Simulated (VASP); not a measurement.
Here is a VASP 6.6.1 calculation.

INCAR

```
  ALGO = Fast
  EDIFF = 1E-7
  ENCUT = 520
  GGA = PE
  ISIF = 2
  ISMEAR = 0
  LASPH = T
  LCHARG = T
  LELF = T
  LREAL = F
  LVHAR = T
  LWAVE = F
  NBANDS = 34
  NELM = 80
  PREC = Accurate
  SIGMA = 0.1
```

KPOINTS

```
k-points
0
Gamma
  15 15 4
```

File POSCAR:

```
In
1.0
    3.4469250466      0.0000000000      0.0000000000
   -1.7234625233      2.9851246552      0.0000000000
    0.0000000000      0.0000000000     11.2343431210
In
4
Direct
    0.0000000000      0.0000000000      0.0000000000
    0.3333333300      0.6666666700      0.2500000000
    0.0000000000      0.0000000000      0.5000000000
    0.6666666700      0.3333333300      0.7500000000
```

Potentials or basis: VASP PAW PBE potentials, release 64 (In_d).

Run with:

```bash
$ cat potpaw_PBE.64/In_d/POTCAR > POTCAR
$ mpirun -np 1 vasp_std > vasp.out
```

Task: Estimate the pressure.

Result: -1.5 GPa.

Task: Predict the band gap on the k mesh.

Result: Zero (bands 26 and 27 overlap by 4.36 eV).

Stress tensor (GPa, compression positive):
```
-1.62  0.00  0.00
 0.00 -1.62  0.00
 0.00  0.00 -1.38
```

Caveat: the cell differs from its parent crystal (Tl replaced by In, lengths x 0.988, strained); spin-orbit coupling is left out, which moves the levels of the heavy elements.

Cost: the PBE single point behind this (4 atoms in its input) took 4.1 min on one MPI rank of Intel Xeon Platinum 8559C (Emerald Rapids). The host was shared with other jobs, which can slow a run.
